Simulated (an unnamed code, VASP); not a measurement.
## GaP2 in VASP and in the unnamed code

```xyz
6
Lattice="-3.7573 3.7573 2.2089 3.7573 -3.7573 2.2089 3.7573 3.7573 -2.2089" Properties=species:S:1:pos:R:3 pbc="T T T"
Ga    0.0000    3.7573    1.1045
Ga    0.0000    0.0000    0.0000
P     3.2936    1.8787    0.5522
P     1.8787    3.2936   -0.5522
P     0.4637    1.8787    2.7612
P     1.8787    0.4637    1.6567
```

Change from the starting cell: species swapped into the CdAs2 type (I4_122, No. 98).

Alike in both runs: task relaxation of cell and atoms; functional PBE; k mesh 4 × 4 × 4; occupations gaussian, width 0.2 eV; no spin polarisation.

```csv
,VASP,unnamed code
version,VASP 6.6.1,unnamed code
potentials or method,"VASP PAW PBE potentials, release 64 (Ga_d, P)","scalar-relativistic, plane waves, PAW"
plane-wave cutoff (eV),600,420
valence electrons in the cell,46,46
```

```csv
,VASP,unnamed code,unnamed code less VASP
"gap on the k mesh at the Fermi level, each at its own relaxed structure (eV)",none,none,-
relaxed volume (Å³/atom),21.48,20.79,-0.685
relaxed length of the cell vector where the two differ most in proportion (Å),5.779,5.670,-0.1084
```

A gap of «none» marks a metal or a gap that the smearing closes.

The k mesh is coarse, so the values compare programs but aren't converged.

How long it took:

|  | VASP | unnamed code |
| --- | --- | --- |
| wall time | not given | 20 s |
| run on | 1 core | 1 thread |
| processor | Intel Xeon 6975P-C (Granite Rapids) | Intel Xeon 6975P-C (Granite Rapids) |
| launch command | `mpirun -np 1 vasp_std > vasp.out` | `dft run input.yaml --threads 1 --pin off --max-ram 2560MiB --backend cpu --events-out ev --progress --plain --runs-dir out` |

Each time is that of a single run on a host shared with other jobs, which can slow it. The unnamed code's time covers its whole relaxation, of 7 steps. The unnamed code was a development build.
